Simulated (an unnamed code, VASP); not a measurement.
**One calculation of CdTe, two programs**

```
Cd Te
1.0
     3.12541   -3.15530    0.00000
     3.12541    3.15530    0.00000
     0.00000    0.00000    6.21011
Cd Te
2 2
Cartesian
  3.1254 1.4071 4.6576
  3.1254 -1.4071 1.5525
  3.1254 -1.6795 4.6576
  3.1254 1.6795 1.5525
```

Change from the starting cell: volume scaled by 1.06, PAW files.

Alike in both runs: task electric field gradients; functional PBE; k mesh 9 × 9 × 6; occupations fermi-dirac, width 0.05 eV; no spin polarisation.

|  | VASP | unnamed code |
| --- | --- | --- |
| version | VASP 6.6.1 | unnamed code |
| potentials or method | VASP PAW PBE potentials, release 64 (Cd, Te) | PAW with the unnamed code's default frozen-core files, scalar-relativistic |
| plane-wave cutoff (eV) | 520 | 420 |
| valence electrons in the cell | 36 | 72 |

```tsv
	VASP	unnamed code	unnamed code less VASP
pressure (GPa)	-2.4	-2.5	-0.12
traceless stress, the component that is largest in VASP (GPa)	0.16	0.16	-0.006
rms of the force components (eV/Å)	0.035	0.036	+0.0018
size of Vzz on the site where it differs most (V/Å²)	9.6	10.5	+0.83
```

Atom by atom the forces differ by 0.002 eV/Å (rms over components). VASP's potentials hold 36 valence electrons a cell and the unnamed code's 72, so a difference there can come from the potentials and not from the codes.

Neither program's run includes spin-orbit coupling.

Cost of the runs:

- unnamed code: 12 s of wall time on 1 thread of an Intel Xeon 6975P-C (Granite Rapids), started by `dft run input.yaml --threads 1 --pin off --max-ram 4096MiB --backend cpu --events-out ev --progress --plain --runs-dir out`.

Each run was timed once on a host shared with other jobs, which can slow it. A run may also have computed things that aren't shown. The unnamed code was a development build. These times show the scale of the cost.
